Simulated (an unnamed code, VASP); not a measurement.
Two plane-wave programs on Sr

```xyz
1
Lattice="0.0000 3.0336 3.0336 3.0336 0.0000 3.0336 3.0336 3.0336 0.0000" Properties=species:S:1:pos:R:3 pbc="T T T"
Sr    0.0000    0.0000    0.0000
```

Alike in both runs: task relaxation of cell and atoms; functional PBEsol; k mesh 10 × 10 × 10; occupations gaussian, width 0.01 eV; no spin polarisation.

|  | VASP | unnamed code |
| --- | --- | --- |
| version | VASP 6.6.1 | unnamed code |
| potentials or method | VASP PAW PBE potentials, release 64 (Sr_sv) | scalar-relativistic, plane waves, PAW |
| plane-wave cutoff (eV) | 600 | 420 |
| valence electrons in the cell | 10 | 10 |

The unnamed code gave:

- gap on the k mesh at the Fermi level, each at its own relaxed structure (eV): none
- relaxed volume (Å³/atom): 51.75
- relaxed length of the cell vector where the two differ most in proportion (Å): 4.183

**Question.** Which values does VASP return?

**Answer.** gap on the k mesh at the Fermi level, each at its own relaxed structure (eV): none; relaxed volume (Å³/atom): 51.80; relaxed length of the cell vector where the two differ most in proportion (Å): 4.184.

VASP's potentials were made for PBE, not for PBEsol, and the unnamed code warns of the same on its side. A gap of «none» marks a metal or a gap that the smearing closes.

Run times:

|  | VASP | unnamed code |
| --- | --- | --- |
| wall time | not given | 2 s |
| run on | 1 core | 4 threads |
| processor | Intel Xeon 8259CL | Arm Neoverse V2 |
| launch command | `mpirun -np 1 vasp_std > vasp.out` | `dft run input.yaml --threads 4 --pin off --max-ram 10240MiB --backend cpu --events-out ev --progress --plain --runs-dir out` |

Each time is that of a single run on a shared host, so it is rough. The unnamed code's time covers its whole relaxation, of 5 steps. The unnamed code was a development build. These times show the scale of the cost.
